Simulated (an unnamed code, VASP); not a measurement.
# Two plane-wave programs on Sr2Cd2Si2SeS7

```xyz
14
Lattice="10.2821 0.0000 0.0000 0.0000 5.0775 3.1850 0.0000 -5.0775 3.1850" Properties=species:S:1:pos:R:3 pbc="T T T"
Sr   -0.0089   -0.0007   -0.0113
Sr    5.1653    0.0101    0.0725
Cd    7.7506   -1.7059    2.8235
Cd    2.5087    1.6888    2.8035
Si    7.7273    2.2072    3.1250
Si    2.5086   -2.2091    3.0682
Se    4.3679   -2.2397    4.4101
S     6.0125    2.2723    4.4115
S     0.7990   -2.2815    4.3602
S     9.4645    2.2781    4.3806
S     7.7116   -1.0224    5.1915
S     2.5717    1.0068    5.1729
S     7.7375    0.6676    1.6656
S     2.5176   -0.6716    1.6144
```

Alike in both runs: functional PBE; k mesh 3 × 5 × 5; occupations fermi-dirac, width 0.02 eV; no spin polarisation.

The unnamed code relaxed the structure, and its values are those at the end. VASP's run is a single point on that final structure, the one shown.

```csv
,VASP,unnamed code
version,VASP 6.6.1,unnamed code
potentials or method,"VASP PAW PBE potentials, release 64 (Sr_sv, Cd, Si, Se, S)","plane-wave PAW, scalar-relativistic"
plane-wave cutoff (eV),520,420
valence electrons in the cell,100,126
```

```tsv
	VASP	unnamed code	unnamed code less VASP
gap on the k mesh at the Fermi level (eV)	2.76	2.76	-0.007
pressure (GPa)	2.2	2.1	-0.09
rms of the force components (eV/Å)	0.020	0.005	-0.0148
```

VASP's potentials hold 100 valence electrons a cell and the unnamed code's 126, so a difference there can come from the potentials and not from the codes. The unnamed code's warnings: stress scf threshold loose.

How long it took:

|  | unnamed code | VASP |
| --- | --- | --- |
| wall time | 7.7 min | not given |
| run on | 1 thread | 4 cores (one MPI rank each) |
| processor | Arm Neoverse V2 | Intel Xeon 6975P-C (Granite Rapids) |
| launch command | `dft run input.yaml --threads 1 --pin off --max-ram 3072MiB --backend cpu --events-out ev --progress --plain --runs-dir out` | `mpirun -np 4 vasp_std > vasp.out` |

Each run was timed once on a shared host, so it is rough. The unnamed code's time covers its whole relaxation, of 5 steps. The unnamed code was a development build.
